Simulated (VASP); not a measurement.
# SiGe in VASP: further runs

SiGe is run at these levels: PBE+D3(BJ); tasks: single point.

All numbers are computed with VASP 6.6.1; they aren't measurements. Logs are shortened: lines on timing, memory, paths and dates and some standing lists are left out, and cuts for length are marked.

## Step 1: The cell of the first run

The cell holds a slab with vacuum, 4 atoms: a = 3.921 Å, b = 3.921 Å, c = 18.676 Å, α = 90.00°, β = 90.00°, γ = 120.00°.

## Step 2: Single point, PBE+D3(BJ) (layers slid over each other)

The input, INCAR:

```
  PREC = Accurate
  ENCUT = 410
  EDIFF = 1E-6
  ISMEAR = 0
  SIGMA = 0.1
  LREAL = False
  LASPH = True
  NELM = 120
  ALGO = Normal
  ISIF = 2
  LWAVE = False
  LCHARG = True
  LDIPOL = True
  IDIPOL = 3
  DIPOL = 0.5 0.5 0.398
  GGA = PE
  IVDW = 12
  LELF = True
  LVHAR = True
  LVACPOTAV = True
  NBANDS = 26
  GGA_COMPAT = False
  NELMDL = -8
```

The input, KPOINTS:

```
Automatic mesh
0
Gamma
  9 9 1
```

The input, POSCAR:

```
SiGe
1.0
    3.9206516688      0.0000000000      0.0000000000
   -1.9603258344      3.3953839446      0.0000000000
    0.0000000000      0.0000000000     18.6760188852
Si Ge
2 2
Direct
    0.3333333333      0.6666666667      0.2724354411
    1.0000000000      0.0000000000      0.5555798026
    0.6666666667      0.3333333333      0.2409507094
    0.6666666667      0.3333333333      0.5240950709
```

Potentials or basis: VASP PAW PBE potentials, release 64 (Si, Ge_d).

The run is started by

```sh
> cat potpaw_PBE.64/Si/POTCAR potpaw_PBE.64/Ge_d/POTCAR > POTCAR
> mpirun -np 1 vasp_std > vasp.out
```

OUTCAR:

```text
PREC = Accurate
   ENCUT = 410
   EDIFF = 1E-6
   ISMEAR = 0
   LREAL = False
   LASPH = True
   NELM = 120
   ISIF = 2
   GGA = PE
   IVDW = 12
   NELMDL = -8
 IVDW          = 12

 ion  position               nearest neighbor table
   1  0.333  0.667  0.272-   3 2.34   3 2.34   3 2.34
   2  0.000  0.000  0.556-   4 2.34   4 2.34   4 2.34
   3  0.667  0.333  0.241-   1 2.34   1 2.34   1 2.34
   4  0.667  0.333  0.524-   2 2.34   2 2.34   2 2.34

  LATTYP: Found a hexagonal cell.
 ALAT       =     3.9206516688
 C/A-ratio  =     4.7634986382

  Lattice vectors:

 A1 = (   3.9206516688,   0.0000000000,   0.0000000000)
 A2 = (  -1.9603258344,   3.3953839446,   0.0000000000)
 A3 = (   0.0000000000,   0.0000000000,  18.6760188852)

Analysis of symmetry for initial positions (statically):
=====================================================================
 Subroutine PRICEL returns:
 Original cell was already a primitive cell.

 Routine SETGRP: Setting up the symmetry group for a
 hexagonal supercell.

 Subroutine GETGRP returns: Found  6 space group operations
 (whereof  6 operations were pure point group operations)
 out of a pool of 24 trial point group operations.

The static configuration has the point symmetry C_3v.

Analysis of symmetry for dynamics (positions and initial velocities):
=====================================================================
 Subroutine PRICEL returns:
 Original cell was already a primitive cell.

 Routine SETGRP: Setting up the symmetry group for a
 hexagonal supercell.

 Subroutine GETGRP returns: Found  6 space group operations
 (whereof  6 operations were pure point group operations)
 out of a pool of 24 trial point group operations.

The dynamic configuration has the point symmetry C_3v.

 Subroutine INISYM returns: Found  6 space group operations
 (whereof  6 operations are pure point group operations),
 and found     1 'primitive' translations

----------------------------------------------------------------------------------------

                                     Primitive cell

  volume of cell :     248.6174

  direct lattice vectors                    reciprocal lattice vectors
     3.920651669  0.000000000  0.000000000     0.255059639  0.147258751  0.000000000
    -1.960325834  3.395383945  0.000000000     0.000000000  0.294517503  0.000000000
     0.000000000  0.000000000 18.676018885     0.000000000  0.000000000  0.053544602

  length of vectors
     3.920651669  3.920651669 18.676018885     0.294517503  0.294517503  0.053544602

  position of ions in fractional coordinates (direct lattice)
     0.333333333  0.666666667  0.272435441
     0.000000000  0.000000000  0.555579803
     0.666666667  0.333333333  0.240950709
     0.666666667  0.333333333  0.524095071

  ion indices of the primitive-cell ions
   primitive index   ion index
                 1           1
                 2           2
                 3           3
                 4           4

----------------------------------------------------------------------------------------

 KPOINTS: Automatic mesh

Automatic generation of k-mesh.
 Grid dimensions read from file:
 generate k-points for:    9    9    1

 Generating k-lattice:

  Cartesian coordinates                     Fractional coordinates (reciprocal lattice)
     0.028339960  0.016362083  0.000000000     0.111111111  0.000000000  0.000000000
     0.000000000  0.032724167  0.000000000     0.000000000  0.111111111  0.000000000
     0.000000000  0.000000000  0.053544602     0.000000000  0.000000000  1.000000000

  Length of vectors
     0.032724167  0.032724167  0.053544602

  Shift w.r.t. Gamma in fractional coordinates (k-lattice)
     0.000000000  0.000000000  0.000000000

 Subroutine IBZKPT returns following result:
 ===========================================

 Found     12 irreducible k-points:

 Following reciprocal coordinates:
            Coordinates               Weight
  0.000000  0.000000  0.000000      1.000000
  0.111111  0.000000  0.000000      6.000000
  0.222222 -0.000000  0.000000      6.000000
  0.333333  0.000000  0.000000      6.000000
  0.444444 -0.000000  0.000000      6.000000
  0.111111  0.111111  0.000000      6.000000
  0.222222  0.111111  0.000000     12.000000
  0.333333  0.111111  0.000000     12.000000
  0.444444  0.111111  0.000000      6.000000
  0.222222  0.222222  0.000000      6.000000
  0.333333  0.222222  0.000000     12.000000
  0.333333  0.333333  0.000000      2.000000
   k-points           NKPTS =     12   k-points in BZ     NKDIM =     12   number of bands    NBANDS=     26
   number of dos      NEDOS =    301   number of ions     NIONS =      4
   total plane-waves  NPLWV =  98784
   dimension x,y,z NGX =    28 NGY =   28 NGZ =  126
   dimension x,y,z NGXF=    56 NGYF=   56 NGZF=  252
   ions per type =               2   2
   NGX,Y,Z   is equivalent  to a cutoff of  11.87, 11.87, 11.22 a.u.
   NGXF,Y,Z  is equivalent  to a cutoff of  23.75, 23.75, 22.43 a.u.
 SYSTEM =  unknown system
   PREC   = accura    normal or accurate (medium, high low for compatibility)
   ISTART =      0    job   : 0-new  1-cont  2-samecut
   ICHARG =      2    charge: 1-file 2-atom 10-const
   ISPIN  =      1    spin polarized calculation?
   LNONCOLLINEAR =      F non collinear calculations
   LSORBIT =      F    spin-orbit coupling
   LASPH  =      T    aspherical Exc in radial PAW
   ENCUT  =  410.0 eV  30.13 Ry    5.49 a.u.   6.47  6.47 30.83*2*pi/ulx,y,z
   NELM   =    120;   NELMIN=  2; NELMDL= -8     # of ELM steps
   EDIFF  = 0.1E-05   stopping-criterion for ELM
   LREAL  =      F    real-space projection
   EDIFFG = 0.1E-04   stopping-criterion for IOM
   NSW    =      0    number of steps for IOM
   IBRION =     -1    ionic relax: 0-MD 1-quasi-New 2-CG
   NFREE  =      0    steps in history (QN), initial steepest desc. (CG)
   ISIF   =      2    stress and relaxation
   ISYM   =      2    0-nonsym 1-usesym 2-fastsym
   POTIM  = 0.5000    time-step for ionic-motion
   TEBEG  =    0.0;   TEEND  =   0.0 temperature during run
   PSTRESS=    0.0 pullay stress
   NELECT =      36.0000    total number of electrons
   NUPDOWN=      -1.0000    fix difference up-down
   EMIN   =  10.00;   EMAX   =-10.00  energy-range for DOS
   EFERMI =   0.00;   METHOD = LEGACY
   ISMEAR =     0;   SIGMA  =   0.10  broadening in eV -4-tet -1-fermi 0-gaus
   EFERMI_NEDOS =   21; number of points for ismear=-14 and -15
   IALGO  =     38    algorithm
   IMIX   =      4    mixing-type and parameters
     AMIX     =   0.40;   BMIX     =  1.00
     AMIX_MAG =   1.60;   BMIX_MAG =  1.00
  volume/ion in A,a.u.               =      62.15       419.44
  Fermi-wavevector in a.u.,A,eV,Ry     =   0.859670  1.624541 10.055151  0.739033
  Thomas-Fermi vector in A             =   1.977060
   LORBIT       =      0    0 simple, 1 ext, 2 COOP (PROOUT), +10 PAW based schemes
   GGA     = PE    functional components
   LHFCALC =     F    Hartree Fock is set to
   AEXX    =    0.0000 exact exchange contribution
   IVDW    =    12    specifies the selected vdW correction
   LEPSILON=     F    determine dielectric tensor
   LRPA    =     F    only Hartree local field effects (RPA)
 non-spin polarized calculation
 Gauss-broadening in eV      SIGMA  =   0.10
  energy-cutoff  :      410.00
  volume of cell :      248.62
 maximum number of plane-waves:      4741
 NGX is ok and might be reduce to    28
   NGX = 13   NGY = 13   NGZ = 61

 dipolmoment           0.000000      0.000000     -0.001292 electrons x Angstroem

 number of electron      35.9999995 magnetization

 dipolmoment           0.000000      0.000000      0.009165 electrons x Angstroem

 Free energy of the ion-electron system (eV)
  ---------------------------------------------------
  ext. energy  EPLUGINS =         0.00000000
  ---------------------------------------------------
  free energy    TOTEN  =       -17.54427468 eV

  energy without entropy =      -17.54101878  energy(sigma->0) =      -17.54264673

 E-fermi :  -1.1505     XC(G=0):  -4.4288

 val. band max:       -1.1639012945   @ k =   0.3333   0.3333   0.0000
 cond. band min:      -1.1364320322   @ k =   0.3333   0.3333   0.0000
 fundamental gap:      0.0274692623
 Fermi energy:        -1.1505347388

 k-point     1 :       0.0000    0.0000    0.0000
  band No.  band energies     occupation
      1     -25.5570      2.00000
      2     -25.5435      2.00000
      3     -25.5247      2.00000
      4     -25.5247      2.00000
      5     -25.5110      2.00000
      6     -25.5110      2.00000
[... 18 lines left out ...]
     25       2.3899      0.00000
     26       2.3899      0.00000

 k-point     2 :       0.1111    0.0000    0.0000
  band No.  band energies     occupation
      1     -25.5562      2.00000
      2     -25.5427      2.00000
      3     -25.5252      2.00000
      4     -25.5247      2.00000
      5     -25.5115      2.00000
      6     -25.5110      2.00000
[... 18 lines left out ...]
     25       2.8910      0.00000
     26       2.9133      0.00000

 k-point     3 :       0.2222   -0.0000    0.0000
  band No.  band energies     occupation
      1     -25.5543      2.00000
      2     -25.5408      2.00000
      3     -25.5264      2.00000
      4     -25.5248      2.00000
      5     -25.5127      2.00000
      6     -25.5111      2.00000
[... 18 lines left out ...]
     25       3.9338      0.00000
     26       4.1270      0.00000

 k-point     4 :       0.3333    0.0000    0.0000
  band No.  band energies     occupation
      1     -25.5522      2.00000
      2     -25.5387      2.00000
      3     -25.5277      2.00000
      4     -25.5248      2.00000
      5     -25.5140      2.00000
      6     -25.5111      2.00000
[... 18 lines left out ...]
     25       4.6734      0.00000
     26       5.2915      0.00000
[... 148 lines left out ...]
      1     -25.5510      2.00000
      2     -25.5376      2.00000
      3     -25.5279      2.00000
      4     -25.5253      2.00000
      5     -25.5142      2.00000
      6     -25.5116      2.00000
[... 18 lines left out ...]
     25       3.9599      0.00000
     26       4.0727      0.00000

 k-point    11 :       0.3333    0.2222    0.0000
  band No.  band energies     occupation
      1     -25.5499      2.00000
      2     -25.5364      2.00000
      3     -25.5283      2.00000
      4     -25.5257      2.00000
      5     -25.5146      2.00000
      6     -25.5119      2.00000
[... 18 lines left out ...]
     25       4.5643      0.00000
     26       5.4265      0.00000

 k-point    12 :       0.3333    0.3333    0.0000
  band No.  band energies     occupation
      1     -25.5494      2.00000
      2     -25.5359      2.00000
      3     -25.5282      2.00000
      4     -25.5260      2.00000
      5     -25.5145      2.00000
      6     -25.5123      2.00000
[... 18 lines left out ...]
     25       5.3026      0.00000
     26       5.3106      0.00000

------------------------ aborting loop because EDIFF is reached ----------------------------------------

 Edisp (eV)   -0.80067

 E8    (eV) :    -0.3523

  FORCE on cell =-STRESS in cart. coord.  units (eV):
  Direction    XX          YY          ZZ          XY          YZ          ZX
  --------------------------------------------------------------------------------------
  -------------------------------------------------------------------------------------
  Total      -0.24098    -0.24098    -0.66529     0.00000     0.00000     0.00000
  in kB      -1.55298    -1.55298    -4.28736     0.00000     0.00000     0.00000
  external pressure =       -2.46 kB  Pullay stress =        0.00 kB

 VOLUME and BASIS-vectors are now :
 -----------------------------------------------------------------------------
  energy-cutoff  :      410.00
  volume of cell :      248.62
      direct lattice vectors                 reciprocal lattice vectors
     3.920651669  0.000000000  0.000000000     0.255059639  0.147258751  0.000000000
    -1.960325834  3.395383945  0.000000000     0.000000000  0.294517503  0.000000000
     0.000000000  0.000000000 18.676018885     0.000000000  0.000000000  0.053544602

 POSITION                                       TOTAL-FORCE (eV/Angst)
 -----------------------------------------------------------------------------------
     -0.00000      2.26359      5.08801         0.000000     -0.000000      0.061762
      0.00000      0.00000     10.37602         0.000000     -0.000000     -0.034048
      1.96033      1.13179      4.50000        -0.000000     -0.000000      0.043292
      1.96033      1.13179      9.78801         0.000000      0.000000     -0.071006
 -----------------------------------------------------------------------------------
    total drift:                               -0.000002      0.000001      0.001079

  FREE ENERGIE OF THE ION-ELECTRON SYSTEM (eV)
  ---------------------------------------------------
  free  energy   TOTEN  =       -18.3449456420 eV

  energy  without entropy=      -18.3416897476  energy(sigma->0) =      -18.34331769

 vacuum level on the upper side and lower side of the slab         3.445         3.321
```

It took 1.8 min on 1 thread of Intel Xeon 8481C, shared host; peak memory 0.32 GiB.

Results:

| Item | Value |
| --- | --- |
| Free energy | -18.3449 eV |
| Largest force | 0.071 eV/Å |
| Band gap on the k mesh | 0.03 eV |
| Dispersion energy per atom | -0.200 eV |

Forces on the atoms (eV/Å):
```
Si   0.000  0.000  0.062
Si   0.000  0.000 -0.034
Ge   0.000  0.000  0.043
Ge   0.000  0.000 -0.071
```

Levels at points of the mesh, in eV from the valence-band top:
```csv
k point,band 15,band 16,band 17,band 18,band 19,band 20,band 21,band 22
"(0.00, 0.00, 0.00)",-0.79,-0.79,-0.77,-0.77,1.28,1.29,2.12,3.09
```

Caveat: the cell differs from its parent crystal (layers slid over each other); semilocal functionals underestimate gaps, and a narrow one can read as zero.

## Step 3: Single point, PBE+D3(BJ)

The input, INCAR:

```
SYSTEM = SiGe
PREC     = Accurate       ! precision mode
ENCUT    = 410            ! plane-wave cutoff, eV
EDIFF    = 1E-6           ! SCF threshold, eV
ISMEAR   = 0              ! smearing method
SIGMA    = 0.1            ! smearing width, eV
LREAL    = .False.        ! projectors in reciprocal space
LASPH    = .True.         ! aspherical terms in the spheres
NELM     = 120            ! most SCF steps
ALGO     = Normal         ! electronic algorithm
ISIF     = 2              ! what is computed and relaxed
LWAVE    = .False.        ! write WAVECAR
LCHARG   = .False.        ! write CHGCAR
LDIPOL   = .True.       
IDIPOL   = 3            
DIPOL    = 0.5 0.5 0.388
GGA      = PE             ! functional
IVDW     = 12             ! dispersion correction
NBANDS   = 26             ! bands
GGA_COMPAT= .False.      
NELMDL   = -8
```

The input, KPOINTS:

```
Automatic mesh
0
Gamma
  9 9 1
  0 0 0
```

The input, POSCAR:

```
SiGe
1.0
    3.9206516688      0.0000000000      0.0000000000
   -1.9603258344      3.3953839446      0.0000000000
    0.0000000000      0.0000000000     18.6760188852
Si Ge
2 2
Direct
    0.3333333333      0.6666666667      0.2724354411
    0.6666666667      0.3333333333      0.5341619617
    0.6666666667      0.3333333333      0.2409507094
    0.3333333333      0.6666666667      0.5026772301
```

Potentials or basis: VASP PAW PBE potentials, release 64 (Si, Ge_d).

The run is started by

```sh
> cat potpaw_PBE.64/Si/POTCAR potpaw_PBE.64/Ge_d/POTCAR > POTCAR
> mpirun -np 1 vasp_std > vasp.out
```

Run time: 1.7 min. Hardware: 1 thread of Intel Xeon (Emerald Rapids), shared host; peak memory 0.32 GiB.

It converged, with:

- Free energy: -18.3965 eV
- Largest force: 0.111 eV/Å
- Band gap on the k mesh: 0.24 eV
- Dispersion energy per atom: -0.209 eV

Forces in eV/Å, atoms in the order of the input:
```
Si   0.000  0.000  0.111
Si   0.000  0.000 -0.028
Ge   0.000  0.000  0.027
Ge   0.000  0.000 -0.111
```

Levels at points of the mesh, in eV from the valence-band top:
```tsv
k point	band 14	band 15	band 16	band 17	band 18	band 19	band 20	band 21	band 22	band 23
(0.00, 0.00, 0.00)	-2.89	-0.69	-0.69	-0.66	-0.66	1.37	1.42	2.18	3.39	3.62
```

Caveat: semilocal functionals underestimate gaps, and a narrow one can read as zero.

[end of part 1 of 2]

The gap in the log of VASP goes by the Fermi energy; the results here count the filled bands.